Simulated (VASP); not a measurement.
# Ga (Im-3m) in VASP: a series of runs

The runs below take Ga through single point, with PBEsol.

All numbers are computed with VASP 6.6.1; they aren't measurements. Logs are shortened: lines on timing, memory, paths and dates and some standing lists are left out, and cuts for length are marked.

**1. The cell of the first run**

Symmetry: Im-3m, No. 229, cubic system. The conventional cell has a = 3.189 Å, b = 3.189 Å, c = 3.189 Å, α = 90.00°, β = 90.00°, γ = 90.00°. Ga (site symmetry m-3m) has 14 Ga at 2.76 to 3.19 Å within 3.6 Å.

This isn't the form of Ga at room conditions, which is orthorhombic.

**2. Single point, PBEsol (16.22 Å³/atom)**

Input file INCAR:

```
ALGO = Normal
EDIFF = 1E-6
ENCUT = 500
GGA = PS
GGA_COMPAT = False
ISIF = 2
ISMEAR = -1
LASPH = True
LCHARG = False
LREAL = False
LWAVE = False
NBANDS = 12
NELM = 120
PREC = Accurate
SIGMA = 0.1
```

Input file KPOINTS:

```
k-points
0
Gamma
  17 17 17
```

Input file POSCAR:

```
Ga
1.0
   -1.5945207109      1.5945207109      1.5945207109
    1.5945207109     -1.5945207109      1.5945207109
    1.5945207109      1.5945207109     -1.5945207109
Ga
1
Direct
    0.0000000000      0.0000000000      0.0000000000
```

Potentials or basis: VASP PAW PBE potentials, release 64 (Ga_d).

Started as:

```
> cat potpaw_PBE.64/Ga_d/POTCAR > POTCAR
> mpirun -np 1 vasp_std > vasp.out
```

OUTCAR:

```text
EDIFF = 1E-6
   ENCUT = 500
   GGA = PS
   ISIF = 2
   ISMEAR = -1
   LASPH = True
   LREAL = False
   NELM = 120
   PREC = Accurate

 ion  position               nearest neighbor table
   1  0.000  0.000  0.000-

  LATTYP: Found a body centered cubic cell.
 ALAT       =     3.1890414218

  Lattice vectors:

 A1 = (  -1.5945207109,   1.5945207109,   1.5945207109)
 A2 = (   1.5945207109,  -1.5945207109,   1.5945207109)
 A3 = (   1.5945207109,   1.5945207109,  -1.5945207109)

Analysis of symmetry for initial positions (statically):
=====================================================================
 Subroutine PRICEL returns:
 Original cell was already a primitive cell.

 Routine SETGRP: Setting up the symmetry group for a
 body centered cubic supercell.

 Subroutine GETGRP returns: Found 48 space group operations
 (whereof 48 operations were pure point group operations)
 out of a pool of 48 trial point group operations.

The static configuration has the point symmetry O_h .

Analysis of symmetry for dynamics (positions and initial velocities):
=====================================================================
 Subroutine PRICEL returns:
 Original cell was already a primitive cell.

 Routine SETGRP: Setting up the symmetry group for a
 body centered cubic supercell.

 Subroutine GETGRP returns: Found 48 space group operations
 (whereof 48 operations were pure point group operations)
 out of a pool of 48 trial point group operations.

The dynamic configuration has the point symmetry O_h .

 Subroutine INISYM returns: Found 48 space group operations
 (whereof 48 operations are pure point group operations),
 and found     1 'primitive' translations

----------------------------------------------------------------------------------------

                                     Primitive cell

  volume of cell :      16.2163

  direct lattice vectors                    reciprocal lattice vectors
    -1.594520711  1.594520711  1.594520711     0.000000000  0.313573851  0.313573851
     1.594520711 -1.594520711  1.594520711     0.313573851  0.000000000  0.313573851
     1.594520711  1.594520711 -1.594520711     0.313573851  0.313573851  0.000000000

  length of vectors
     2.761790885  2.761790885  2.761790885     0.443460393  0.443460393  0.443460393

  position of ions in fractional coordinates (direct lattice)
     0.000000000  0.000000000  0.000000000

  ion indices of the primitive-cell ions
   primitive index   ion index
                 1           1

----------------------------------------------------------------------------------------

 KPOINTS: k-points

Automatic generation of k-mesh.
 Grid dimensions read from file:
 generate k-points for:   17   17   17

 Generating k-lattice:

  Cartesian coordinates                     Fractional coordinates (reciprocal lattice)
     0.000000000  0.018445521  0.018445521     0.058823529  0.000000000  0.000000000
     0.018445521  0.000000000  0.018445521     0.000000000  0.058823529  0.000000000
     0.018445521  0.018445521  0.000000000     0.000000000  0.000000000  0.058823529

  Length of vectors
     0.026085905  0.026085905  0.026085905

  Shift w.r.t. Gamma in fractional coordinates (k-lattice)
     0.000000000  0.000000000  0.000000000

 Subroutine IBZKPT returns following result:
 ===========================================

 Found    165 irreducible k-points:

 Following reciprocal coordinates:
            Coordinates               Weight
  0.000000  0.000000  0.000000      1.000000
  0.058824  0.000000  0.000000     12.000000
  0.117647  0.000000  0.000000     12.000000
  0.176471  0.000000  0.000000     12.000000
  0.235294  0.000000  0.000000     12.000000
  0.294118  0.000000  0.000000     12.000000
[... 16 lines left out ...]
  0.411765  0.117647  0.000000     48.000000
  0.176471  0.176471  0.000000     24.000000
 [... further k-points ...]
   k-points           NKPTS =    165   k-points in BZ     NKDIM =    165   number of bands    NBANDS=     12
   number of dos      NEDOS =    301   number of ions     NIONS =      1
   total plane-waves  NPLWV =   8000
   dimension x,y,z NGX =    20 NGY =   20 NGZ =   20
   dimension x,y,z NGXF=    40 NGYF=   40 NGZF=   40
   ions per type =               1
   NGX,Y,Z   is equivalent  to a cutoff of  12.04, 12.04, 12.04 a.u.
   NGXF,Y,Z  is equivalent  to a cutoff of  24.08, 24.08, 24.08 a.u.
 SYSTEM =  unknown system
   PREC   = accura    normal or accurate (medium, high low for compatibility)
   ISTART =      0    job   : 0-new  1-cont  2-samecut
   ICHARG =      2    charge: 1-file 2-atom 10-const
   ISPIN  =      1    spin polarized calculation?
   LNONCOLLINEAR =      F non collinear calculations
   LSORBIT =      F    spin-orbit coupling
   LASPH  =      T    aspherical Exc in radial PAW
   ENCUT  =  500.0 eV  36.75 Ry    6.06 a.u.   5.04  5.04  5.04*2*pi/ulx,y,z
   NELM   =    120;   NELMIN=  2; NELMDL= -5     # of ELM steps
   EDIFF  = 0.1E-05   stopping-criterion for ELM
   LREAL  =      F    real-space projection
   EDIFFG = 0.1E-04   stopping-criterion for IOM
   NSW    =      0    number of steps for IOM
   IBRION =     -1    ionic relax: 0-MD 1-quasi-New 2-CG
   NFREE  =      0    steps in history (QN), initial steepest desc. (CG)
   ISIF   =      2    stress and relaxation
   ISYM   =      2    0-nonsym 1-usesym 2-fastsym
   POTIM  = 0.5000    time-step for ionic-motion
   TEBEG  =    0.0;   TEEND  =   0.0 temperature during run
   PSTRESS=    0.0 pullay stress
   NELECT =      13.0000    total number of electrons
   NUPDOWN=      -1.0000    fix difference up-down
   EMIN   =  10.00;   EMAX   =-10.00  energy-range for DOS
   EFERMI =   0.00;   METHOD = LEGACY
   ISMEAR =    -1;   SIGMA  =   0.10  broadening in eV -4-tet -1-fermi 0-gaus
   EFERMI_NEDOS =   21; number of points for ismear=-14 and -15
   IALGO  =     38    algorithm
   IMIX   =      4    mixing-type and parameters
     AMIX     =   0.40;   BMIX     =  1.00
     AMIX_MAG =   1.60;   BMIX_MAG =  1.00
  volume/ion in A,a.u.               =      16.22       109.43
  Fermi-wavevector in a.u.,A,eV,Ry     =   1.520801  2.873898 31.468049  2.312836
  Thomas-Fermi vector in A             =   2.629603
   LORBIT       =      0    0 simple, 1 ext, 2 COOP (PROOUT), +10 PAW based schemes
   GGA     = PS    functional components
   LHFCALC =     F    Hartree Fock is set to
   AEXX    =    0.0000 exact exchange contribution
   IVDW    =     0    specifies the selected vdW correction
   LEPSILON=     F    determine dielectric tensor
   LRPA    =     F    only Hartree local field effects (RPA)
 non-spin polarized calculation
  energy-cutoff  :      500.00
  volume of cell :       16.22
 maximum number of plane-waves:       424
   NGX =  9   NGY =  9   NGZ =  9

 number of electron      13.0000015 magnetization

 Free energy of the ion-electron system (eV)
  ---------------------------------------------------
  ext. energy  EPLUGINS =         0.00000000
  ---------------------------------------------------
  free energy    TOTEN  =        -3.27820557 eV

  energy without entropy =       -3.26450365  energy(sigma->0) =       -3.27135461

 E-fermi :   6.9483     XC(G=0): -11.9338

 val. band max:        6.9379777728   @ k =  -0.4706   0.4706   0.3529
 cond. band min:       6.9540619806   @ k =  -0.4118  -0.4706   0.2941
 fundamental gap:      0.0160842078
 Fermi energy:         6.9482642485

 k-point     1 :       0.0000    0.0000    0.0000
  band No.  band energies     occupation
      1      -8.1293      2.00000
      2      -8.1293      2.00000
      3      -8.1293      2.00000
      4      -7.8601      2.00000
      5      -7.8601      2.00000
      6      -5.3739      2.00000
      7      21.4400      0.00000
      8      21.4400      0.00000
      9      21.4400      0.00000
     10      25.6265      0.00000
     11      25.6265      0.00000
     12      25.6266      0.00000

 k-point     2 :       0.0588    0.0000    0.0000
  band No.  band energies     occupation
      1      -8.1337      2.00000
      2      -8.1268      2.00000
      3      -8.1153      2.00000
      4      -7.8645      2.00000
      5      -7.8600      2.00000
      6      -5.2688      2.00000
      7      20.3242      0.00000
      8      20.8202      0.00000
      9      21.2061      0.00000
     10      24.0169      0.00000
     11      24.2116      0.00000
     12      25.1875      0.00000

 k-point     3 :       0.1176    0.0000    0.0000
  band No.  band energies     occupation
      1      -8.1462      2.00000
      2      -8.1221      2.00000
      3      -8.0746      2.00000
      4      -7.8763      2.00000
      5      -7.8598      2.00000
      6      -4.9512      2.00000
      7      17.8692      0.00000
      8      19.6153      0.00000
      9      20.5551      0.00000
     10      22.9429      0.00000
     11      22.9473      0.00000
     12      24.9723      0.00000
[... 286 lines left out ...]
 k-point    23 :       0.4118    0.1176    0.0000
  band No.  band energies     occupation
      1      -8.2460      2.00000
      2      -8.2065      2.00000
      3      -7.8784      2.00000
      4      -7.8722      2.00000
      5      -7.7289      2.00000
      6       1.8349      2.00000
      7       3.6495      2.00000
      8      12.2888      0.00000
      9      15.6192      0.00000
     10      20.6941      0.00000
     11      23.5615      0.00000
     12      28.6132      0.00000

 k-point    24 :       0.1765    0.1765    0.0000
  band No.  band energies     occupation
      1      -8.1952      2.00000
      2      -8.1284      2.00000
      3      -7.9103      2.00000
      4      -7.9053      2.00000
      5      -7.8472      2.00000
      6      -2.4684      2.00000
      7      11.3735      0.00000
      8      12.3264      0.00000
      9      16.7901      0.00000
     10      22.8629      0.00000
     11      23.0008      0.00000
     12      27.1222      0.00000

 [... further k-points ...]

------------------------ aborting loop because EDIFF is reached ----------------------------------------

  FORCE on cell =-STRESS in cart. coord.  units (eV):
  Direction    XX          YY          ZZ          XY          YZ          ZX
  --------------------------------------------------------------------------------------
  -------------------------------------------------------------------------------------
  Total        0.8082376      0.8082376      0.8082376     -0.0000000     -0.0000000      0.0000000
  in kB       79.8544577     79.8544577     79.8544577     -0.0000000     -0.0000000      0.0000000
  external PRESSURE =      79.8544577 kB  Pullay stress =       0.0000000 kB

 VOLUME and BASIS-vectors are now :
 -----------------------------------------------------------------------------
  energy-cutoff  :      500.00
  volume of cell :       16.22
      direct lattice vectors                 reciprocal lattice vectors
    -1.594520711  1.594520711  1.594520711     0.000000000  0.313573851  0.313573851
     1.594520711 -1.594520711  1.594520711     0.313573851  0.000000000  0.313573851
     1.594520711  1.594520711 -1.594520711     0.313573851  0.313573851  0.000000000

 POSITION                                       TOTAL-FORCE (eV/Angst)
 -----------------------------------------------------------------------------------
      0.00000      0.00000      0.00000        -0.000000      0.000000     -0.000000
 -----------------------------------------------------------------------------------
    total drift:                                0.000000     -0.000000      0.000000

  FREE ENERGIE OF THE ION-ELECTRON SYSTEM (eV)
  ---------------------------------------------------
  free  energy   TOTEN  =        -3.2782055701 eV

  energy  without entropy=       -3.2645036460  energy(sigma->0) =       -3.27135461
```

It took 15 s on 1 thread of Intel Xeon 8481C, shared host; peak memory 0.14 GiB.

Results:

```yaml
Free_energy: -3.2782 eV
Pressure: 8.0 GPa
Band_gap_on_the_k_mesh: zero (an odd number of electrons rules out a gap without spin polarisation)
```

Caveat: the cell stands under pressure; the PAW data sets were made with another functional, which shifts forces and pressure a little.

**3. Single point, PBEsol**

This run uses another cell than the first one, of 18.00 Å³/atom.

Input file INCAR:

```
ALGO = Normal ; EDIFF = 1E-6
ENCUT = 500 ; GGA = PS
GGA_COMPAT = F ; ISIF = 2
ISMEAR = -1 ; LASPH = T
LCHARG = F ; LREAL = F
LWAVE = F ; NBANDS = 12
NELM = 120 ; PREC = Accurate
SIGMA = 0.1
```

KPOINTS is that of step 2.

Input file POSCAR:

```
Ga
1.0
   -1.6509043084      1.6509043084      1.6509043084
    1.6509043084     -1.6509043084      1.6509043084
    1.6509043084      1.6509043084     -1.6509043084
Ga
1
Direct
    0.0000000000      0.0000000000      0.0000000000
```

Potentials or basis: VASP PAW PBE potentials, release 64 (Ga_d).

Started as:

```
> cat potpaw_PBE.64/Ga_d/POTCAR > POTCAR
> mpirun -np 1 vasp_std > vasp.out
```

It took 10 s on 1 thread of Intel Xeon 8481C, shared host; peak memory 0.16 GiB.

It converged, with:

```yaml
Free_energy: -3.3193 eV
Pressure: 0.0 GPa
Band_gap_on_the_k_mesh: zero (an odd number of electrons rules out a gap without spin polarisation)
```

Levels at points of the mesh, in eV from the Fermi level:
```
           k point  band 4  band 5  band 6  band 7  band 8  band 9
(0.00, 0.00, 0.00)  -14.72  -14.72  -11.44   13.11   13.11   13.11
```

Caveat: the PAW data sets were made with another functional, which shifts forces and pressure a little.

The gap in the log of VASP goes by the Fermi energy; the results here count the filled bands.